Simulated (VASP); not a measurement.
# Nb2SiN2 (R-3m) in VASP: single point with PBE

Aim: the single point of Nb2SiN2 with PBE.

All numbers are computed with VASP 6.6.1; they aren't measurements. Logs are shortened: lines on timing, memory, paths and dates and some standing lists are left out, and cuts for length are marked.

### 1 The cell of the first run

Symmetry: R-3m, No. 166, trigonal system. The conventional cell has a = 4.300 Å, b = 4.300 Å, c = 13.525 Å, α = 90.00°, β = 90.00°, γ = 120.00°. Nb (site symmetry 3m) has 3 Si at 2.63 Å and 4 Nb at 2.76 to 3.04 Å and 7 N at 2.78 to 2.99 Å within 3.5 Å. Within 3.3 Å of Si (site symmetry -3m) lie 8 N at 2.39 to 3.26 Å and 6 Nb at 2.63 Å. Within 3.3 Å of N (site symmetry 3m) lie 4 Si at 2.39 to 3.26 Å and 3 N at 2.50 Å and 7 Nb at 2.78 to 2.99 Å.

The cell was generated, and may not be a known phase.

### 2 Single point, PBE

The input, INCAR:

```
SYSTEM = Nb2SiN2
PREC = Accurate ; ENCUT = 520
EDIFF = 1E-6 ; ISMEAR = 0
SIGMA = 0.1 ; LREAL = .False.
LASPH = .True. ; NELM = 80
ALGO = Normal ; ISIF = 2
LWAVE = .False. ; LCHARG = .True.
GGA = PE ; LELF = .True.
LVHAR = .True. ; NBANDS = 28
```

The input, KPOINTS:

```
Automatic mesh
0
Gamma
  6 6 6
  0 0 0
```

The input, POSCAR:

```
Nb2SiN2
1.0
    2.1502107800      1.2414247700      4.5081924800
   -2.1502107800      1.2414247700      4.5081924800
    0.0000000000     -2.4828495500      4.5081924800
Nb Si N
2 1 2
Direct
    0.1020695000      0.1020695000      0.1020695000
    0.8979305000      0.8979305000      0.8979305000
    0.5000000000      0.5000000000      0.5000000000
    0.6765597200      0.6765597200      0.6765597200
    0.3234402800      0.3234402800      0.3234402800
```

Potentials or basis: VASP PAW PBE potentials, release 64 (Nb_sv, Si, N).

Launch:

```
cat potpaw_PBE.64/Nb_sv/POTCAR potpaw_PBE.64/Si/POTCAR potpaw_PBE.64/N/POTCAR > POTCAR
mpirun -np 1 vasp_std > vasp.out
```

OUTCAR:

```text
SYSTEM = Nb2SiN2
   PREC = Accurate
   ENCUT = 520
   EDIFF = 1E-6
   ISMEAR = 0
   LREAL = .False.
   LASPH = .True.
   NELM = 80
   ISIF = 2
   GGA = PE

 ion  position               nearest neighbor table
   1  0.102  0.102  0.102-   3 2.63   3 2.63   3 2.63   2 2.76   2 3.04   2 3.04   2 3.04
   2  0.898  0.898  0.898-   3 2.63   3 2.63   3 2.63   1 2.76   1 3.04   1 3.04   1 3.04
   3  0.500  0.500  0.500-   4 2.39   5 2.39   1 2.63   1 2.63   2 2.63   2 2.63   1 2.63   2 2.63

   4  0.677  0.677  0.677-   3 2.39
   5  0.323  0.323  0.323-   3 2.39

  LATTYP: Found a trigonal (rhomboedric) cell.
 ALAT       =     5.1466825524
 COS(alpha) =     0.6509100854

  Lattice vectors:

 A1 = (   2.1502107800,   1.2414247700,   4.5081924800)
 A2 = (  -2.1502107800,   1.2414247700,   4.5081924800)
 A3 = (   0.0000000000,  -2.4828495500,   4.5081924800)

Analysis of symmetry for initial positions (statically):
=====================================================================
 Subroutine PRICEL returns:
 Original cell was already a primitive cell.

 Routine SETGRP: Setting up the symmetry group for a
 trigonal (rhombohedral) supercell.

 Subroutine GETGRP returns: Found 12 space group operations
 (whereof 12 operations were pure point group operations)
 out of a pool of 12 trial point group operations.

The static configuration has the point symmetry D_3d.

Analysis of symmetry for dynamics (positions and initial velocities):
=====================================================================
 Subroutine PRICEL returns:
 Original cell was already a primitive cell.

 Routine SETGRP: Setting up the symmetry group for a
 trigonal (rhombohedral) supercell.

 Subroutine GETGRP returns: Found 12 space group operations
 (whereof 12 operations were pure point group operations)
 out of a pool of 12 trial point group operations.

The dynamic configuration has the point symmetry D_3d.

 Subroutine INISYM returns: Found 12 space group operations
 (whereof 12 operations are pure point group operations),
 and found     1 'primitive' translations

----------------------------------------------------------------------------------------

                                     Primitive cell

  volume of cell :      72.2030

  direct lattice vectors                    reciprocal lattice vectors
     2.150210780  1.241424770  4.508192480     0.232535342  0.134254342  0.073939464
    -2.150210780  1.241424770  4.508192480    -0.232535342  0.134254342  0.073939464
     0.000000000 -2.482849550  4.508192480     0.000000000 -0.268508685  0.073939463

  length of vectors
     5.146682552  5.146682552  5.146682555     0.278503067  0.278503067  0.278503067

  position of ions in fractional coordinates (direct lattice)
     0.102069500  0.102069500  0.102069500
     0.897930500  0.897930500  0.897930500
     0.500000000  0.500000000  0.500000000
     0.676559720  0.676559720  0.676559720
     0.323440280  0.323440280  0.323440280

  ion indices of the primitive-cell ions
   primitive index   ion index
                 1           1
                 2           2
                 3           3
                 4           4
                 5           5

----------------------------------------------------------------------------------------

 KPOINTS: Automatic mesh

Automatic generation of k-mesh.
 Grid dimensions read from file:
 generate k-points for:    6    6    6

 Generating k-lattice:

  Cartesian coordinates                     Fractional coordinates (reciprocal lattice)
     0.038755890  0.022375724  0.012323244     0.166666667 -0.000000000  0.000000000
    -0.038755890  0.022375724  0.012323244    -0.000000000  0.166666667  0.000000000
     0.000000000 -0.044751447  0.012323244    -0.000000000 -0.000000000  0.166666667

  Length of vectors
     0.046417178  0.046417178  0.046417178

  Shift w.r.t. Gamma in fractional coordinates (k-lattice)
     0.000000000  0.000000000  0.000000000

 Subroutine IBZKPT returns following result:
 ===========================================

 Found     32 irreducible k-points:

 Following reciprocal coordinates:
            Coordinates               Weight
  0.000000  0.000000  0.000000      1.000000
  0.166667 -0.000000 -0.000000      6.000000
  0.333333 -0.000000 -0.000000      6.000000
  0.500000 -0.000000 -0.000000      3.000000
  0.166667  0.166667 -0.000000      6.000000
  0.333333  0.166667 -0.000000     12.000000
[... 16 lines left out ...]
  0.500000  0.500000  0.166667      6.000000
 -0.333333  0.500000  0.166667     12.000000
 [... further k-points ...]
   k-points           NKPTS =     32   k-points in BZ     NKDIM =     32   number of bands    NBANDS=     28
   number of dos      NEDOS =    301   number of ions     NIONS =      5
   total plane-waves  NPLWV =  64000
   dimension x,y,z NGX =    40 NGY =   40 NGZ =   40
   dimension x,y,z NGXF=    80 NGYF=   80 NGZF=   80
   ions per type =               2   1   2
   NGX,Y,Z   is equivalent  to a cutoff of  12.92, 12.92, 12.92 a.u.
   NGXF,Y,Z  is equivalent  to a cutoff of  25.84, 25.84, 25.84 a.u.
 SYSTEM =  Nb2SiN2
   PREC   = accura    normal or accurate (medium, high low for compatibility)
   ISTART =      0    job   : 0-new  1-cont  2-samecut
   ICHARG =      2    charge: 1-file 2-atom 10-const
   ISPIN  =      1    spin polarized calculation?
   LNONCOLLINEAR =      F non collinear calculations
   LSORBIT =      F    spin-orbit coupling
   LASPH  =      T    aspherical Exc in radial PAW
   ENCUT  =  520.0 eV  38.22 Ry    6.18 a.u.   9.57  9.57  9.57*2*pi/ulx,y,z
   NELM   =     80;   NELMIN=  2; NELMDL= -5     # of ELM steps
   EDIFF  = 0.1E-05   stopping-criterion for ELM
   LREAL  =      F    real-space projection
   EDIFFG = 0.1E-04   stopping-criterion for IOM
   NSW    =      0    number of steps for IOM
   IBRION =     -1    ionic relax: 0-MD 1-quasi-New 2-CG
   NFREE  =      0    steps in history (QN), initial steepest desc. (CG)
   ISIF   =      2    stress and relaxation
   ISYM   =      2    0-nonsym 1-usesym 2-fastsym
   POTIM  = 0.5000    time-step for ionic-motion
   TEBEG  =    0.0;   TEEND  =   0.0 temperature during run
   PSTRESS=    0.0 pullay stress
   NELECT =      40.0000    total number of electrons
   NUPDOWN=      -1.0000    fix difference up-down
   EMIN   =  10.00;   EMAX   =-10.00  energy-range for DOS
   EFERMI =   0.00;   METHOD = LEGACY
   ISMEAR =     0;   SIGMA  =   0.10  broadening in eV -4-tet -1-fermi 0-gaus
   EFERMI_NEDOS =   21; number of points for ismear=-14 and -15
   IALGO  =     38    algorithm
   IMIX   =      4    mixing-type and parameters
     AMIX     =   0.40;   BMIX     =  1.00
     AMIX_MAG =   1.60;   BMIX_MAG =  1.00
  volume/ion in A,a.u.               =      14.44        97.45
  Fermi-wavevector in a.u.,A,eV,Ry     =   1.344548  2.540828 24.596755  1.807810
  Thomas-Fermi vector in A             =   2.472533
   LORBIT       =      0    0 simple, 1 ext, 2 COOP (PROOUT), +10 PAW based schemes
   GGA     = PE    functional components
   LHFCALC =     F    Hartree Fock is set to
   AEXX    =    0.0000 exact exchange contribution
   IVDW    =     0    specifies the selected vdW correction
   LEPSILON=     F    determine dielectric tensor
   LRPA    =     F    only Hartree local field effects (RPA)
 non-spin polarized calculation
 Gauss-broadening in eV      SIGMA  =   0.10
  energy-cutoff  :      520.00
  volume of cell :       72.20
 maximum number of plane-waves:      1958
 NGX is ok and might be reduce to    40

 number of electron      39.9999999 magnetization

 Free energy of the ion-electron system (eV)
  ---------------------------------------------------
  ext. energy  EPLUGINS =         0.00000000
  ---------------------------------------------------
  free energy    TOTEN  =       -36.89891125 eV

  energy without entropy =      -36.86719617  energy(sigma->0) =      -36.88305371

 E-fermi :   8.2222     XC(G=0): -11.6511

 val. band max:        8.2186674975   @ k =   0.3333   0.3333   0.3333
 cond. band min:       8.2264493752   @ k =   0.5000   0.3333  -0.0000
 fundamental gap:      0.0077818777
 Fermi energy:         8.2221976206

 k-point     1 :       0.0000    0.0000    0.0000
  band No.  band energies     occupation
      1     -46.9091      2.00000
      2     -46.7562      2.00000
      3     -23.2356      2.00000
      4     -22.9693      2.00000
      5     -22.9693      2.00000
      6     -22.8359      2.00000
[... 20 lines left out ...]
     27      11.2777      0.00000
     28      14.1511      0.00000

 k-point     2 :       0.1667   -0.0000   -0.0000
  band No.  band energies     occupation
      1     -46.9033      2.00000
      2     -46.7616      2.00000
      3     -23.2305      2.00000
      4     -22.9944      2.00000
      5     -22.9810      2.00000
      6     -22.8271      2.00000
[... 20 lines left out ...]
     27      11.2754      0.00000
     28      13.8626      0.00000

 k-point     3 :       0.3333   -0.0000   -0.0000
  band No.  band energies     occupation
      1     -46.8901      2.00000
      2     -46.7741      2.00000
      3     -23.2189      2.00000
      4     -23.0443      2.00000
      5     -23.0010      2.00000
      6     -22.8130      2.00000
[... 20 lines left out ...]
     27      11.0401      0.00000
     28      12.5571      0.00000

 k-point     4 :       0.5000   -0.0000   -0.0000
  band No.  band energies     occupation
      1     -46.8823      2.00000
      2     -46.7816      2.00000
      3     -23.2110      2.00000
      4     -23.0709      2.00000
      5     -23.0099      2.00000
      6     -22.8071      2.00000
[... 578 lines left out ...]
     27      11.3034      0.00000
     28      12.5280      0.00000

 k-point    23 :       0.5000    0.5000    0.1667
  band No.  band energies     occupation
      1     -46.8536      2.00000
      2     -46.8112      2.00000
      3     -23.1626      2.00000
      4     -23.0686      2.00000
      5     -22.9428      2.00000
      6     -22.8647      2.00000
[... 20 lines left out ...]
     27      11.3396      0.00000
     28      12.1688      0.00000

 k-point    24 :      -0.3333    0.5000    0.1667
  band No.  band energies     occupation
      1     -46.8566      2.00000
      2     -46.8077      2.00000
      3     -23.1861      2.00000
      4     -23.0802      2.00000
      5     -22.9266      2.00000
      6     -22.8820      2.00000
[... 20 lines left out ...]
     27      11.6673      0.00000
     28      12.0821      0.00000

 [... further k-points ...]
[... 5 lines left out ...]
  --------------------------------------------------------------------------------------
  -------------------------------------------------------------------------------------
  Total       -6.3409477     -6.3409477    -11.7730348      0.0000000      0.0000000      0.0000000
  in kB     -140.7050258   -140.7050259   -261.2425215      0.0000000      0.0000002      0.0000000
  external PRESSURE =    -180.8841911 kB  Pullay stress =       0.0000000 kB

 VOLUME and BASIS-vectors are now :
 -----------------------------------------------------------------------------
  energy-cutoff  :      520.00
  volume of cell :       72.20
      direct lattice vectors                 reciprocal lattice vectors
     2.150210780  1.241424770  4.508192480     0.232535342  0.134254342  0.073939464
    -2.150210780  1.241424770  4.508192480    -0.232535342  0.134254342  0.073939464
     0.000000000 -2.482849550  4.508192480     0.000000000 -0.268508685  0.073939463

 POSITION                                       TOTAL-FORCE (eV/Angst)
 -----------------------------------------------------------------------------------
      0.00000     -0.00000      1.38045        -0.000000      0.000000     -1.283981
      0.00000     -0.00000     12.14413        -0.000000     -0.000000      1.283981
      0.00000     -0.00000      6.76229         0.000000     -0.000000      0.000000
      0.00000     -0.00000      9.15018        -0.000000      0.000000     -0.727699
      0.00000     -0.00000      4.37439        -0.000000     -0.000000      0.727699
 -----------------------------------------------------------------------------------
    total drift:                               -0.000000      0.000000     -0.000000

  FREE ENERGIE OF THE ION-ELECTRON SYSTEM (eV)
  ---------------------------------------------------
  free  energy   TOTEN  =       -36.8989112531 eV

  energy  without entropy=      -36.8671961668  energy(sigma->0) =      -36.88305371
```

Wall time 54 s (1 thread of Intel Xeon 6975P-C (Granite Rapids), shared host); peak memory 0.27 GiB.

Results:

* Free energy: -36.8989 eV
* Pressure: -18.1 GPa
* Largest force: 1.284 eV/Å
* Band gap on the k mesh: zero (bands 20 and 21 overlap by 0.69 eV)

Forces in eV/Å, atoms in the order of the input:
```
Nb   0.000  0.000 -1.284
Nb   0.000  0.000  1.284
Si   0.000  0.000  0.000
N    0.000  0.000 -0.728
N    0.000  0.000  0.728
```

Stress tensor (GPa, compression positive):
```
-14.07   0.00   0.00
  0.00 -14.07   0.00
  0.00   0.00 -26.12
```

Levels at points of the mesh, in eV from the Fermi level:
```
           k point  band 18  band 19  band 20  band 21  band 22  band 23
(0.00, 0.00, 0.00)    -1.22    -1.22    -0.08    -0.08     0.12     2.58
(0.50, 0.00, 0.00)    -0.90    -0.33    -0.03     0.29     0.97     1.51
(0.50, 0.50, 0.00)    -0.59    -0.56    -0.35    -0.14     0.02     1.80
(0.50, 0.50, 0.50)    -0.79    -0.79    -0.50    -0.50    -0.50     2.05
```

Caveat: the stress differs along the axes, from -26 to -14 GPa; forces of over 1 eV/Å act on the atoms, so gaps and moduli don't describe the material at rest.
